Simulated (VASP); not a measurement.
Wanted: the native input for a VASP 6.6.1 run.

```
Task                   : single point
Functional             : PBEsol
Potentials or basis    : VASP PAW PBE potentials, release 64 (Mg, Se)
Cutoff                 : 600 eV
k mesh                 : 4 × 4 × 4
Occupations            : gaussian, width 0.1 eV
Spin                   : no spin polarisation
Dipole correction      : no
Further INCAR settings : ALGO = Normal; EDIFF = 1e-06; NBANDS = 16
```

The structure of MgSe (o.eA) lies in POSCAR:

```
MgSe
1.0
    4.1979968241      0.0000000000      0.0000000000
    0.0000000000      4.1979968241      0.0000000000
    0.0000000000      0.0000000000      5.9368641112
Mg Se
2 2
Direct
    0.0000000000      0.0000000000      0.0000000000
    0.5000000000      0.5000000000      0.5000000000
    0.0000000000      0.5000000000      0.2500000000
    0.5000000000      1.0000000000      0.7500000000
```

The input as run:

INCAR

```
  PREC = Accurate
  ENCUT = 600
  EDIFF = 1E-6
  ISMEAR = 0
  SIGMA = 0.1
  LREAL = F
  LASPH = T
  NELM = 120
  ALGO = Normal
  ISIF = 2
  LWAVE = F
  LCHARG = F
  GGA = PS
  NBANDS = 16
  GGA_COMPAT = F
```

KPOINTS

```
Automatic mesh
0
Gamma
  4 4 4
```

Potentials or basis: VASP PAW PBE potentials, release 64 (Mg, Se).

Launch:

```bash
$ cat potpaw_PBE.64/Mg/POTCAR potpaw_PBE.64/Se/POTCAR > POTCAR
$ mpirun -np 1 vasp_std > vasp.out
```

It gave:

* Pressure: 0.0 GPa
* Band gap on the k mesh: 2.52 eV

Caveat: the PAW data sets were made with another functional, which shifts forces and pressure a little.

Wall time 32 s on 1 thread of Intel Xeon 6975P-C, with other jobs on the host, peak memory 0.26 GiB.
